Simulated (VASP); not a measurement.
# Bi2Sb2Se3 (an interface model) in VASP: single point with r2SCAN+rVV10

Aim: the single point of Bi2Sb2Se3 (an interface model) with r2SCAN+rVV10.

Everything below comes from runs of VASP 6.6.1. Logs are shortened: lines on timing, memory, paths and dates and some standing lists are left out, and cuts for length are marked.

## Step 1: The cell of the first run

The cell holds layers of an interface, 7 atoms: a = 4.101 Å, b = 4.101 Å, c = 26.870 Å, α = 90.00°, β = 90.00°, γ = 120.00°.

## Step 2: Single point, r2SCAN+rVV10

Input file POSCAR:

```
Bi2Sb2Se3
1.0
    4.1005346957      0.0000000000      0.0000000000
   -2.0502673478      3.5511672155      0.0000000000
    0.0000000000      0.0000000000     26.8700000000
Sb Se Bi
2 3 2
Direct
    0.3333333333      0.6666666667      0.2846780274
    0.6666666667      0.3333333333      0.3447273447
    0.3333333333      0.6666666667      0.4568413058
    0.6666666667      0.3333333333      0.5882889140
    0.0000000000      0.0000000000      0.7194883484
    0.0000000000      0.0000000000      0.5157849121
    0.3333333333      0.6666666667      0.6610880585
```

Input file INCAR.step1:

```
SYSTEM = Bi2Sb2Se3
PREC = Accurate
ENCUT = 440
ISMEAR = 0
SIGMA = 0.04
LREAL = .FALSE.
LASPH = .TRUE.
NELM = 120
LDIPOL = .TRUE.
IDIPOL = 3
DIPOL = 0.5 0.5 0.510
NBANDS = 38
GGA = PE
ALGO = Normal
EDIFF = 1E-5
LWAVE = .TRUE.
LCHARG = .FALSE.
GGA_COMPAT = .FALSE.
NELMDL = -8
```

Input file INCAR.step2:

```
SYSTEM = Bi2Sb2Se3
PREC = Accurate
ENCUT = 440
EDIFF = 1E-6
ISMEAR = 0
SIGMA = 0.04
LREAL = .FALSE.
LASPH = .TRUE.
NELM = 120
ALGO = Normal
ISIF = 2
LWAVE = .FALSE.
LCHARG = .TRUE.
LDIPOL = .TRUE.
IDIPOL = 3
DIPOL = 0.5 0.5 0.510
METAGGA = R2SCAN
LMIXTAU = .TRUE.
LUSE_VDW = .TRUE.
IVDW_NL = 2
BPARAM = 11.95
CPARAM = 0.0093
LELF = .TRUE.
LVHAR = .TRUE.
LVACPOTAV = .TRUE.
NBANDS = 38
ISTART = 1
GGA_COMPAT = .FALSE.
```

Input file KPOINTS:

```
Automatic mesh
0
G
  12 12 1
  0 0 0
```

Potentials or basis: VASP PAW PBE potentials, release 64 (Sb, Se, Bi_d).

On the command line:

```bash
cat potpaw_PBE.64/Sb/POTCAR potpaw_PBE.64/Se/POTCAR potpaw_PBE.64/Bi_d/POTCAR > POTCAR
cp INCAR.step1 INCAR
mpirun -np 1 vasp_std > vasp.out
cp INCAR.step2 INCAR
mpirun -np 1 vasp_std > vasp.out
```

OUTCAR:

```text
SYSTEM = Bi2Sb2Se3
   PREC = Accurate
   ENCUT = 440
   EDIFF = 1E-6
   ISMEAR = 0
   LREAL = .FALSE.
   LASPH = .TRUE.
   NELM = 120
   ISIF = 2
   METAGGA = R2SCAN
   IVDW_NL = 2
   BPARAM = 11.95
   ISTART = 1

 ion  position               nearest neighbor table
   1  0.333  0.667  0.285-   2 2.87   2 2.87   2 2.87
   2  0.667  0.333  0.345-   1 2.87   1 2.87   1 2.87
   3  0.333  0.667  0.457-   6 2.85   6 2.85   6 2.85
   4  0.667  0.333  0.588-   6 3.07   6 3.07   6 3.07   7 3.07   7 3.07   7 3.07
   5  0.000  0.000  0.719-   7 2.84   7 2.84   7 2.84
   6  0.000  0.000  0.516-   3 2.85   3 2.85   3 2.85   4 3.07   4 3.07   4 3.07
   7  0.333  0.667  0.661-   5 2.84   5 2.84   5 2.84   4 3.07   4 3.07   4 3.07

  LATTYP: Found a hexagonal cell.
 ALAT       =     4.1005346957
 C/A-ratio  =     6.5528039619

  Lattice vectors:

 A1 = (   4.1005346957,   0.0000000000,   0.0000000000)
 A2 = (  -2.0502673478,   3.5511672155,   0.0000000000)
 A3 = (   0.0000000000,   0.0000000000,  26.8700000000)

Analysis of symmetry for initial positions (statically):
=====================================================================
 Subroutine PRICEL returns:
 Original cell was already a primitive cell.

 Routine SETGRP: Setting up the symmetry group for a
 hexagonal supercell.

 Subroutine GETGRP returns: Found  6 space group operations
 (whereof  6 operations were pure point group operations)
 out of a pool of 24 trial point group operations.

The static configuration has the point symmetry C_3v.

Analysis of symmetry for dynamics (positions and initial velocities):
=====================================================================
 Subroutine PRICEL returns:
 Original cell was already a primitive cell.

 Routine SETGRP: Setting up the symmetry group for a
 hexagonal supercell.

 Subroutine GETGRP returns: Found  6 space group operations
 (whereof  6 operations were pure point group operations)
 out of a pool of 24 trial point group operations.

The dynamic configuration has the point symmetry C_3v.

 Subroutine INISYM returns: Found  6 space group operations
 (whereof  6 operations are pure point group operations),
 and found     1 'primitive' translations

----------------------------------------------------------------------------------------

                                     Primitive cell

  volume of cell :     391.2725

  direct lattice vectors                    reciprocal lattice vectors
     4.100534696  0.000000000  0.000000000     0.243870635  0.140798777  0.000000000
    -2.050267348  3.551167216  0.000000000     0.000000000  0.281597554  0.000000000
     0.000000000  0.000000000 26.870000000     0.000000000  0.000000000  0.037216226

  length of vectors
     4.100534696  4.100534696 26.870000000     0.281597554  0.281597554  0.037216226

  position of ions in fractional coordinates (direct lattice)
     0.333333333  0.666666667  0.284678027
     0.666666667  0.333333333  0.344727345
     0.333333333  0.666666667  0.456841306
     0.666666667  0.333333333  0.588288914
     0.000000000  0.000000000  0.719488348
     0.000000000  0.000000000  0.515784912
     0.333333333  0.666666667  0.661088058

  ion indices of the primitive-cell ions
   primitive index   ion index
                 1           1
                 2           2
                 3           3
                 4           4
                 5           5
                 6           6
                 7           7

----------------------------------------------------------------------------------------

 KPOINTS: Automatic mesh

Automatic generation of k-mesh.
 Grid dimensions read from file:
 generate k-points for:   12   12    1

 Generating k-lattice:

  Cartesian coordinates                     Fractional coordinates (reciprocal lattice)
     0.020322553  0.011733231  0.000000000     0.083333333  0.000000000  0.000000000
     0.000000000  0.023466463  0.000000000     0.000000000  0.083333333  0.000000000
     0.000000000  0.000000000  0.037216226     0.000000000  0.000000000  1.000000000

  Length of vectors
     0.023466463  0.023466463  0.037216226

  Shift w.r.t. Gamma in fractional coordinates (k-lattice)
     0.000000000  0.000000000  0.000000000

 Subroutine IBZKPT returns following result:
 ===========================================

 Found     19 irreducible k-points:

 Following reciprocal coordinates:
            Coordinates               Weight
  0.000000  0.000000  0.000000      1.000000
  0.083333  0.000000  0.000000      6.000000
  0.166667  0.000000  0.000000      6.000000
  0.250000  0.000000  0.000000      6.000000
  0.333333  0.000000  0.000000      6.000000
  0.416667  0.000000  0.000000      6.000000
[... 11 lines left out ...]
  0.333333  0.250000  0.000000     12.000000
  0.333333  0.333333  0.000000      2.000000
   k-points           NKPTS =     19   k-points in BZ     NKDIM =     19   number of bands    NBANDS=     38
   number of dos      NEDOS =    301   number of ions     NIONS =      7
   total plane-waves  NPLWV = 150528
   dimension x,y,z NGX =    28 NGY =   28 NGZ =  192
   dimension x,y,z NGXF=    56 NGYF=   56 NGZF=  384
   ions per type =               2   3   2
   NGX,Y,Z   is equivalent  to a cutoff of  11.35, 11.35, 11.88 a.u.
   NGXF,Y,Z  is equivalent  to a cutoff of  22.70, 22.70, 23.76 a.u.
 SYSTEM =  Bi2Sb2Se3
   PREC   = accura    normal or accurate (medium, high low for compatibility)
   ISTART =      1    job   : 0-new  1-cont  2-samecut
   ICHARG =      0    charge: 1-file 2-atom 10-const
   ISPIN  =      1    spin polarized calculation?
   LNONCOLLINEAR =      F non collinear calculations
   LSORBIT =      F    spin-orbit coupling
   LASPH  =      T    aspherical Exc in radial PAW
   ENCUT  =  440.0 eV  32.34 Ry    5.69 a.u.   7.01  7.01 45.96*2*pi/ulx,y,z
   NELM   =    120;   NELMIN=  2; NELMDL=  0     # of ELM steps
   EDIFF  = 0.1E-05   stopping-criterion for ELM
   LREAL  =      F    real-space projection
   EDIFFG = 0.1E-04   stopping-criterion for IOM
   NSW    =      0    number of steps for IOM
   IBRION =     -1    ionic relax: 0-MD 1-quasi-New 2-CG
   NFREE  =      0    steps in history (QN), initial steepest desc. (CG)
   ISIF   =      2    stress and relaxation
   ISYM   =      2    0-nonsym 1-usesym 2-fastsym
   POTIM  = 0.5000    time-step for ionic-motion
   TEBEG  =    0.0;   TEEND  =   0.0 temperature during run
   PSTRESS=    0.0 pullay stress
   NELECT =      58.0000    total number of electrons
   NUPDOWN=      -1.0000    fix difference up-down
   EMIN   =  10.00;   EMAX   =-10.00  energy-range for DOS
   EFERMI =   0.00;   METHOD = LEGACY
   ISMEAR =     0;   SIGMA  =   0.04  broadening in eV -4-tet -1-fermi 0-gaus
   EFERMI_NEDOS =   21; number of points for ismear=-14 and -15
   IALGO  =     38    algorithm
   IMIX   =      4    mixing-type and parameters
     AMIX     =   0.40;   BMIX     =  1.00
     AMIX_MAG =   1.60;   BMIX_MAG =  1.00
  volume/ion in A,a.u.               =      55.90       377.21
  Fermi-wavevector in a.u.,A,eV,Ry     =   0.866412  1.637281 10.213479  0.750670
  Thomas-Fermi vector in A             =   1.984797
   LORBIT       =      0    0 simple, 1 ext, 2 COOP (PROOUT), +10 PAW based schemes
   METAGGA = R2SCAN    functional components
   LHFCALC =     F    Hartree Fock is set to
   AEXX    =    0.0000 exact exchange contribution
   IVDW_NL    =     2    kernel type
   BPARAM     =11.9500
   IVDW    =     0    specifies the selected vdW correction
   LEPSILON=     F    determine dielectric tensor
   LRPA    =     F    only Hartree local field effects (RPA)
 non-spin polarized calculation
 Gauss-broadening in eV      SIGMA  =   0.04
  energy-cutoff  :      440.00
  volume of cell :      391.27
 maximum number of plane-waves:      8247
 NGX is ok and might be reduce to    28
   NGX = 13   NGY = 13   NGZ = 91

 number of electron      58.0000004 magnetization

 dipolmoment           0.000000      0.000000      0.013088 electrons x Angstroem

 Free energy of the ion-electron system (eV)
  ---------------------------------------------------
  ext. energy  EPLUGINS =         0.00000000
  ---------------------------------------------------
  free energy    TOTEN  =      -211.51629844 eV

  energy without entropy =     -211.51629844  energy(sigma->0) =     -211.51629844

 E-fermi :   0.5291     XC(G=0):  -5.6214

 val. band max:        0.3272861841   @ k =   0.0833   0.0000   0.0000
 cond. band min:       0.7833478317   @ k =   0.0000   0.0000   0.0000
 fundamental gap:      0.4560616476
 Fermi energy:         0.5291135798

 k-point     1 :       0.0000    0.0000    0.0000
  band No.  band energies     occupation
      1     -23.8601      2.00000
      2     -23.8601      2.00000
      3     -23.8391      2.00000
      4     -23.8359      2.00000
      5     -23.8359      2.00000
      6     -23.8294      2.00000
[... 30 lines left out ...]
     37       3.2873      0.00000
     38       3.2873      0.00000

 k-point     2 :       0.0833    0.0000    0.0000
  band No.  band energies     occupation
      1     -23.8612      2.00000
      2     -23.8582      2.00000
      3     -23.8380      2.00000
      4     -23.8369      2.00000
      5     -23.8340      2.00000
      6     -23.8305      2.00000
[... 30 lines left out ...]
     37       3.3582      0.00000
     38       3.4686      0.00000

 k-point     3 :       0.1667    0.0000    0.0000
  band No.  band energies     occupation
      1     -23.8647      2.00000
      2     -23.8531      2.00000
      3     -23.8405      2.00000
      4     -23.8355      2.00000
      5     -23.8326      2.00000
      6     -23.8299      2.00000
[... 30 lines left out ...]
     37       3.8321      0.00000
[... 576 lines left out ...]
 k-point    18 :       0.3333    0.2500    0.0000
  band No.  band energies     occupation
      1     -23.8705      2.00000
      2     -23.8526      2.00000
      3     -23.8456      2.00000
      4     -23.8368      2.00000
      5     -23.8289      2.00000
      6     -23.8266      2.00000
[... 30 lines left out ...]
     37       4.7670      0.00000
     38       4.9123      0.00000

 k-point    19 :       0.3333    0.3333    0.0000
  band No.  band energies     occupation
      1     -23.8674      2.00000
      2     -23.8554      2.00000
      3     -23.8433      2.00000
      4     -23.8327      2.00000
      5     -23.8320      2.00000
      6     -23.8291      2.00000
[... 30 lines left out ...]
     37       4.7010      0.00000
     38       5.0028      0.00000

------------------------ aborting loop because EDIFF is reached ----------------------------------------

  FORCE on cell =-STRESS in cart. coord.  units (eV):
  Direction    XX          YY          ZZ          XY          YZ          ZX
  --------------------------------------------------------------------------------------
  -------------------------------------------------------------------------------------
  Total        0.9736591      0.9736591      0.3477324      0.0000000      0.0000000     -0.0000000
  in kB        3.9869265      3.9869265      1.4238901      0.0000000      0.0000000     -0.0000000
  external PRESSURE =       3.1325810 kB  Pullay stress =       0.0000000 kB

 VOLUME and BASIS-vectors are now :
 -----------------------------------------------------------------------------
  energy-cutoff  :      440.00
  volume of cell :      391.27
      direct lattice vectors                 reciprocal lattice vectors
     4.100534696  0.000000000  0.000000000     0.243870635  0.140798777  0.000000000
    -2.050267348  3.551167216  0.000000000     0.000000000  0.281597554  0.000000000
     0.000000000  0.000000000 26.870000000     0.000000000  0.000000000  0.037216226

 POSITION                                       TOTAL-FORCE (eV/Angst)
 -----------------------------------------------------------------------------------
     -0.00000      2.36744      7.64930        -0.000000     -0.000000     -0.125044
      2.05027      1.18372      9.26282         0.000000     -0.000000      0.123355
     -0.00000      2.36744     12.27533         0.000000      0.000000     -0.034316
      2.05027      1.18372     15.80732         0.000000     -0.000000     -0.004857
      0.00000      0.00000     19.33265        -0.000000     -0.000000      0.035888
      0.00000      0.00000     13.85914        -0.000000      0.000000      0.020247
     -0.00000      2.36744     17.76344         0.000000     -0.000000     -0.015274
 -----------------------------------------------------------------------------------
    total drift:                               -0.000000     -0.000001      0.000441

  FREE ENERGIE OF THE ION-ELECTRON SYSTEM (eV)
  ---------------------------------------------------
  free  energy   TOTEN  =      -211.5162984374 eV

  energy  without entropy=     -211.5162984374  energy(sigma->0) =     -211.51629844

 vacuum level on the upper side and lower side of the slab         5.595         5.433
```

Run time: 59 min. Hardware: 1 thread of Intel Xeon 8259CL, shared host; peak memory 1 GiB.

What came out:

```yaml
Free_energy: -211.5163 eV
Largest_force: 0.125 eV/Å
Band_gap_on_the_k_mesh: 0.46 eV (least direct gap 0.49 eV)
```

Forces in eV/Å, atoms in the order of the input:
```
Sb   0.000  0.000 -0.125
Sb   0.000  0.000  0.123
Se   0.000  0.000 -0.034
Se   0.000  0.000 -0.005
Se   0.000  0.000  0.036
Bi   0.000  0.000  0.020
Bi   0.000  0.000 -0.015
```

Levels at points of the mesh, in eV from the valence-band top:
```
           k point  band 26  band 27  band 28  band 29  band 30  band 31  band 32  band 33
(0.00, 0.00, 0.00)    -1.34    -0.10    -0.10    -0.03     0.46     1.48     1.48     2.06
(0.50, 0.00, 0.00)    -1.89    -1.70    -1.65    -1.26     0.98     1.71     2.10     2.28
```

Caveat: the PAW data sets were made with another functional, which shifts forces and pressure a little; spin-orbit coupling is left out, which moves the levels of the heavy elements.
